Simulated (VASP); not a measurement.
# HgTe (P3_121) in VASP: relaxation of cell and atoms with PBE+D3(BJ)

Aim: the relaxation of cell and atoms of HgTe with PBE+D3(BJ).

Everything below comes from runs of VASP 6.6.1. Logs are shortened: lines on timing, memory, paths and dates and some standing lists are left out, and cuts for length are marked.

## (1) The cell of the first run

It takes space group P3_121 (No. 152, trigonal). Conventional cell: a = 4.518 Å, b = 4.518 Å, c = 10.264 Å, α = 90.00°, β = 90.00°, γ = 120.00°. Hg (site symmetry 2) has 6 Te at 2.75 to 3.59 Å within 3.6 Å. Within 3.6 Å of Te (site symmetry 2) lie 6 Hg at 2.75 to 3.59 Å.

## (2) Relaxation of cell and atoms, PBE+D3(BJ)

INCAR

```
ALGO = Normal
EDIFF = 1E-6
EDIFFG = -0.005
ENCUT = 600
GGA = PE
IBRION = 2
ISIF = 3
ISMEAR = 0
IVDW = 12
LASPH = T
LCHARG = F
LREAL = F
LWAVE = F
NELM = 100
NSW = 100
PREC = Accurate
SIGMA = 0.02
```

KPOINTS

```
k-points
0
Gamma
  12 12 4
```

POSCAR

```
HgTe
1.0
    4.5181046440      0.0000000000      0.0000000000
   -2.2590523220      3.9127933986      0.0000000000
    0.0000000000      0.0000000000     10.2644433066
Hg Te
3 3
Direct
    0.3474073322      0.3474073322      0.0000000000
    0.0000000000      0.6525926678      0.6666666667
    0.6525926678      0.0000000000      0.3333333333
    0.4559395622      0.4559395622      0.5000000000
    0.0000000000      0.5440604378      0.1666666667
    0.5440604378      0.0000000000      0.8333333333
```

Potentials or basis: VASP PAW PBE potentials, release 64 (Hg, Te).

Run with:

```
$ cat potpaw_PBE.64/Hg/POTCAR potpaw_PBE.64/Te/POTCAR > POTCAR
$ mpirun -np 1 vasp_std > vasp.out
```

OUTCAR:

```text
EDIFF = 1E-6
   EDIFFG = -0.005
   ENCUT = 600
   GGA = PE
   IBRION = 2
   ISIF = 3
   ISMEAR = 0
   IVDW = 12
   LASPH = T
   LREAL = F
   NELM = 100
   NSW = 100
   PREC = Accurate
 IVDW          = 12

 ion  position               nearest neighbor table
   1  0.347  0.347  0.000-   6 2.75   5 2.75   6 3.13   5 3.13   5 3.59   6 3.59
   2  0.000  0.653  0.667-   6 2.75   4 2.75   6 3.13   4 3.13   6 3.59   4 3.59
   3  0.653  0.000  0.333-   5 2.75   4 2.75   5 3.13   4 3.13   5 3.59   4 3.59
   4  0.456  0.456  0.500-   3 2.75   2 2.75   3 3.13   2 3.13   2 3.59   3 3.59
   5  0.000  0.544  0.167-   3 2.75   1 2.75   3 3.13   1 3.13   3 3.59   1 3.59
   6  0.544  0.000  0.833-   2 2.75   1 2.75   2 3.13   1 3.13   2 3.59   1 3.59

  LATTYP: Found a hexagonal cell.
 ALAT       =     4.5181046440
 C/A-ratio  =     2.2718471827

  Lattice vectors:

 A1 = (   4.5181046440,   0.0000000000,   0.0000000000)
 A2 = (  -2.2590523220,   3.9127933986,   0.0000000000)
 A3 = (   0.0000000000,   0.0000000000,  10.2644433066)

Analysis of symmetry for initial positions (statically):
=====================================================================
 Subroutine PRICEL returns:
 Original cell was already a primitive cell.

 Routine SETGRP: Setting up the symmetry group for a
 hexagonal supercell.

 Subroutine GETGRP returns: Found  6 space group operations
 (whereof  2 operations were pure point group operations)
 out of a pool of 24 trial point group operations.

The static configuration has the point symmetry C_2 .
 The point group associated with its full space group is D_3 .

Analysis of symmetry for dynamics (positions and initial velocities):
=====================================================================
 Subroutine PRICEL returns:
 Original cell was already a primitive cell.

 Routine SETGRP: Setting up the symmetry group for a
 hexagonal supercell.

 Subroutine GETGRP returns: Found  6 space group operations
 (whereof  2 operations were pure point group operations)
 out of a pool of 24 trial point group operations.

The dynamic configuration has the point symmetry C_2 .
 The point group associated with its full space group is D_3 .

 Subroutine INISYM returns: Found  6 space group operations
 (whereof  2 operations are pure point group operations),
 and found     1 'primitive' translations

----------------------------------------------------------------------------------------

                                     Primitive cell

  volume of cell :     181.4590

  direct lattice vectors                    reciprocal lattice vectors
     4.518104644  0.000000000  0.000000000     0.221331748  0.127785944  0.000000000
    -2.259052322  3.912793399  0.000000000     0.000000000  0.255571889  0.000000000
     0.000000000  0.000000000 10.264443307     0.000000000  0.000000000  0.097423696

  length of vectors
     4.518104644  4.518104644 10.264443307     0.255571889  0.255571889  0.097423696

  position of ions in fractional coordinates (direct lattice)
     0.347407332  0.347407332  0.000000000
     0.000000000  0.652592668  0.666666667
     0.652592668  0.000000000  0.333333333
     0.455939562  0.455939562  0.500000000
     0.000000000  0.544060438  0.166666667
     0.544060438  0.000000000  0.833333333

  ion indices of the primitive-cell ions
   primitive index   ion index
                 1           1
                 2           2
                 3           3
                 4           4
                 5           5
                 6           6

----------------------------------------------------------------------------------------

 KPOINTS: k-points

Automatic generation of k-mesh.
 Grid dimensions read from file:
 generate k-points for:   12   12    4

 Generating k-lattice:

  Cartesian coordinates                     Fractional coordinates (reciprocal lattice)
     0.018444312  0.010648829  0.000000000     0.083333333  0.000000000  0.000000000
     0.000000000  0.021297657  0.000000000     0.000000000  0.083333333  0.000000000
     0.000000000  0.000000000  0.024355924     0.000000000  0.000000000  0.250000000

  Length of vectors
     0.021297657  0.021297657  0.024355924

  Shift w.r.t. Gamma in fractional coordinates (k-lattice)
     0.000000000  0.000000000  0.000000000

 Subroutine IBZKPT returns following result:
 ===========================================

 Found     69 irreducible k-points:

 Following reciprocal coordinates:
            Coordinates               Weight
  0.000000  0.000000  0.000000      1.000000
  0.083333  0.000000  0.000000      6.000000
  0.166667  0.000000  0.000000      6.000000
  0.250000  0.000000  0.000000      6.000000
  0.333333  0.000000  0.000000      6.000000
  0.416667  0.000000  0.000000      6.000000
[... 16 lines left out ...]
  0.166667  0.000000  0.250000      6.000000
  0.000000  0.166667  0.250000      6.000000
 [... further k-points ...]
   k-points           NKPTS =     69   k-points in BZ     NKDIM =     69   number of bands    NBANDS=     32
   number of dos      NEDOS =    301   number of ions     NIONS =      6
   total plane-waves  NPLWV = 108864
   dimension x,y,z NGX =    36 NGY =   36 NGZ =   84
   dimension x,y,z NGXF=    72 NGYF=   72 NGZF=  168
   ions per type =               3   3
   NGX,Y,Z   is equivalent  to a cutoff of  13.25, 13.25, 13.60 a.u.
   NGXF,Y,Z  is equivalent  to a cutoff of  26.49, 26.49, 27.21 a.u.
 SYSTEM =  unknown system
   PREC   = accura    normal or accurate (medium, high low for compatibility)
   ISTART =      0    job   : 0-new  1-cont  2-samecut
   ICHARG =      2    charge: 1-file 2-atom 10-const
   ISPIN  =      1    spin polarized calculation?
   LNONCOLLINEAR =      F non collinear calculations
   LSORBIT =      F    spin-orbit coupling
   LASPH  =      T    aspherical Exc in radial PAW
   ENCUT  =  600.0 eV  44.10 Ry    6.64 a.u.   9.02  9.02 20.50*2*pi/ulx,y,z
   NELM   =    100;   NELMIN=  2; NELMDL= -5     # of ELM steps
   EDIFF  = 0.1E-05   stopping-criterion for ELM
   LREAL  =      F    real-space projection
   EDIFFG = -.5E-02   stopping-criterion for IOM
   NSW    =    100    number of steps for IOM
   IBRION =      2    ionic relax: 0-MD 1-quasi-New 2-CG
   NFREE  =      1    steps in history (QN), initial steepest desc. (CG)
   ISIF   =      3    stress and relaxation
   ISYM   =      2    0-nonsym 1-usesym 2-fastsym
   POTIM  = 0.5000    time-step for ionic-motion
   TEBEG  =    0.0;   TEEND  =   0.0 temperature during run
   PSTRESS=    0.0 pullay stress
   NELECT =      54.0000    total number of electrons
   NUPDOWN=      -1.0000    fix difference up-down
   EMIN   =  10.00;   EMAX   =-10.00  energy-range for DOS
   EFERMI =   0.00;   METHOD = LEGACY
   ISMEAR =     0;   SIGMA  =   0.02  broadening in eV -4-tet -1-fermi 0-gaus
   EFERMI_NEDOS =   21; number of points for ismear=-14 and -15
   IALGO  =     38    algorithm
   IMIX   =      4    mixing-type and parameters
     AMIX     =   0.40;   BMIX     =  1.00
     AMIX_MAG =   1.60;   BMIX_MAG =  1.00
  volume/ion in A,a.u.               =      30.24       204.09
  Fermi-wavevector in a.u.,A,eV,Ry     =   1.092983  2.065437 16.253667  1.194611
  Thomas-Fermi vector in A             =   2.229259
   LORBIT       =      0    0 simple, 1 ext, 2 COOP (PROOUT), +10 PAW based schemes
   GGA     = PE    functional components
   LHFCALC =     F    Hartree Fock is set to
   AEXX    =    0.0000 exact exchange contribution
   IVDW    =    12    specifies the selected vdW correction
   LEPSILON=     F    determine dielectric tensor
   LRPA    =     F    only Hartree local field effects (RPA)
 conjugate gradient relaxation of ions
 non-spin polarized calculation
 Gauss-broadening in eV      SIGMA  =   0.02
  energy-cutoff  :      600.00
  volume of cell :      181.46
 maximum number of plane-waves:      6120
   NGX = 19   NGY = 19   NGZ = 41

--------------------------------------- Ionic step        1  -------------------------------------------

 number of electron      54.0000001 magnetization

 Free energy of the ion-electron system (eV)
  ---------------------------------------------------
  ext. energy  EPLUGINS =         0.00000000
  ---------------------------------------------------
  free energy    TOTEN  =       -10.47206671 eV

  energy without entropy =      -10.47206671  energy(sigma->0) =      -10.47206671

------------------------ aborting loop because EDIFF is reached ----------------------------------------

 Edisp (eV)   -2.47894

 E8    (eV) :    -1.1373

  FORCE on cell =-STRESS in cart. coord.  units (eV):
  Direction    XX          YY          ZZ          XY          YZ          ZX
  --------------------------------------------------------------------------------------
  -------------------------------------------------------------------------------------
  Total       0.21711     0.21711     0.14658     0.00000     0.00000     0.00000
  in kB       1.91699     1.91699     1.29418     0.00000     0.00000     0.00000
  external pressure =        1.71 kB  Pullay stress =        0.00 kB
[... 109 lines left out ...]
  FREE ENERGIE OF THE ION-ELECTRON SYSTEM (eV)
  ---------------------------------------------------
  free  energy   TOTEN  =       -12.9513786811 eV

  energy  without entropy=      -12.9513786811  energy(sigma->0) =      -12.95137868

[... ionic steps 4 to 10 ...]

--------------------------------------- Ionic step       11  -------------------------------------------

 number of electron      54.0000002 magnetization

------------------------ aborting loop because EDIFF is reached ----------------------------------------

 Edisp (eV)   -2.47234

 E8    (eV) :    -1.1343
[... 77 lines left out ...]
  energy  without entropy=      -12.9517000181  energy(sigma->0) =      -12.95170002

--------------------------------------- Ionic step       13  -------------------------------------------

 number of electron      54.0000002 magnetization

 Free energy of the ion-electron system (eV)
  ---------------------------------------------------
  ext. energy  EPLUGINS =         0.00000000
  ---------------------------------------------------
  free energy    TOTEN  =       -10.48158763 eV

  energy without entropy =      -10.48158763  energy(sigma->0) =      -10.48158763

 E-fermi :   4.0494     XC(G=0):  -9.4749

 val. band max:        3.9386839263   @ k =   0.0000   0.0000   0.5000
 cond. band min:       4.3357742256   @ k =   0.0000   0.0000   0.0000
 fundamental gap:      0.3970902993
 Fermi energy:         4.0494420110

 k-point     1 :       0.0000    0.0000    0.0000
  band No.  band energies     occupation
      1      -8.1855      2.00000
      2      -7.2962      2.00000
      3      -7.2962      2.00000
      4      -3.4210      2.00000
      5      -3.4210      2.00000
      6      -3.2033      2.00000
[... 829 lines left out ...]
     31       7.1082      0.00000
     32       7.9125      0.00000

 [... further k-points ...]

------------------------ aborting loop because EDIFF is reached ----------------------------------------

 Edisp (eV)   -2.47013

 E8    (eV) :    -1.1333

  FORCE on cell =-STRESS in cart. coord.  units (eV):
  Direction    XX          YY          ZZ          XY          YZ          ZX
  --------------------------------------------------------------------------------------
  -------------------------------------------------------------------------------------
  Total      -0.01059    -0.01059     0.00194     0.00000     0.00000     0.00000
  in kB      -0.09320    -0.09320     0.01706     0.00000     0.00000     0.00000
  external pressure =       -0.06 kB  Pullay stress =        0.00 kB
[... 21 lines left out ...]
  FREE ENERGIE OF THE ION-ELECTRON SYSTEM (eV)
  ---------------------------------------------------
  free  energy   TOTEN  =       -12.9517148139 eV

  energy  without entropy=      -12.9517148139  energy(sigma->0) =      -12.95171481

 reached required accuracy - stopping structural energy minimisation
```

It took 31 min on 1 thread of Intel Xeon 6975P-C (Granite Rapids), shared host; peak memory 0.64 GiB.

What came out:

```
Free energy                           : -12.9517 eV
Relaxed volume                        : 30.34 Å³/atom
Relaxed cell                          : a = 4.529 Å, b = 4.529 Å, c = 10.249 Å, α = 90.00°, β = 90.00°, γ = 120.00°
Space group after relaxing (to 0.1 Å) : P3_121 (No. 152)
Energy gained by relaxing             : 0.1 meV/atom
Ionic steps                           : 13
Pressure after relaxing               : 0.0 GPa
Band gap on the k mesh                : 0.40 eV (least direct gap 0.60 eV)
Dispersion energy per atom            : -0.412 eV
```

Forces on the atoms (eV/Å):
```
Hg   0.001  0.002  0.000
Hg   0.001 -0.002  0.000
Hg  -0.002  0.000  0.000
Te   0.000  0.000  0.000
Te   0.000  0.000  0.000
Te   0.000  0.000  0.000
```

The path:
```
step  energy change (eV)  largest force (eV/Å)  pressure (GPa)  volume (Å³)
   1              0.0000                0.0250            0.17       181.46
   2             -0.0003                0.0116           -0.07       182.31
   3             -0.0004                0.0118           -0.02       182.08
   4             -0.0004                0.0119           -0.01       182.05
   5             -0.0004                0.0117            0.01       182.06
   6             -0.0004                0.0115            0.00       182.07
   7             -0.0005                0.0103           -0.01       182.08
   8             -0.0005                0.0081           -0.01       182.11
   9             -0.0006                0.0091            0.00       182.10
  10             -0.0006                0.0082           -0.01       182.05
  11             -0.0007                0.0053            0.04       181.91
  12             -0.0007                0.0032            0.02       181.97
  13             -0.0007                0.0020           -0.01       182.07
```

Final structure:
```
Hg Te
1.0
     4.52912    0.00000    0.00000
    -2.26456    3.92234    0.00000
     0.00000    0.00000   10.24871
Hg Te
3 3
Direct
  0.35020 0.35020 0.00000
  0.00000 0.64980 0.66667
  0.64980 0.00000 0.33333
  0.45554 0.45554 0.50000
  0.00000 0.54446 0.16667
  0.54446 0.00000 0.83333
```

Caveat: spin-orbit coupling is left out, which moves the levels of the heavy elements.
